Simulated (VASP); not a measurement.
A run of VASP 6.6.1 is set up as follows.

INCAR

```
PREC = Accurate ; ENCUT = 520
EDIFF = 1E-6 ; ISMEAR = 0
SIGMA = 0.1 ; LREAL = False
LASPH = True ; NELM = 100
ALGO = Normal ; ISIF = 2
LWAVE = False ; LCHARG = False
GGA = PS ; NBANDS = 11
```

Contents of KPOINTS:

```
Automatic mesh
0
Gamma
  28 28 28
```

The input POSCAR:

```
Ni
1.0
   -1.3742438983      1.3742438983      1.3742438983
    1.3742438983     -1.3742438983      1.3742438983
    1.3742438983      1.3742438983     -1.3742438983
Ni
1
Direct
    0.0000000000      0.0000000000      0.0000000000
```

Potentials or basis: VASP PAW PBE potentials, release 64 (Ni).

Launch:

```console
$ cat potpaw_PBE.64/Ni/POTCAR > POTCAR
$ mpirun -np 1 vasp_std > vasp.out
```

(1) Predict the pressure.

(2) What does it give for the band gap on the k mesh?

Results:

(1) 0.0 GPa.

(2) zero (band 5 reaches 10.09 eV, above the bottom of band 6 at 9.01 eV).

Caveat: the PAW data sets were made with another functional, which shifts forces and pressure a little; the run has no spin polarisation.

Cost: the PBEsol single point behind this took 35 s on one MPI rank of Intel Xeon Platinum 8488C (Sapphire Rapids). The host was shared with other jobs.
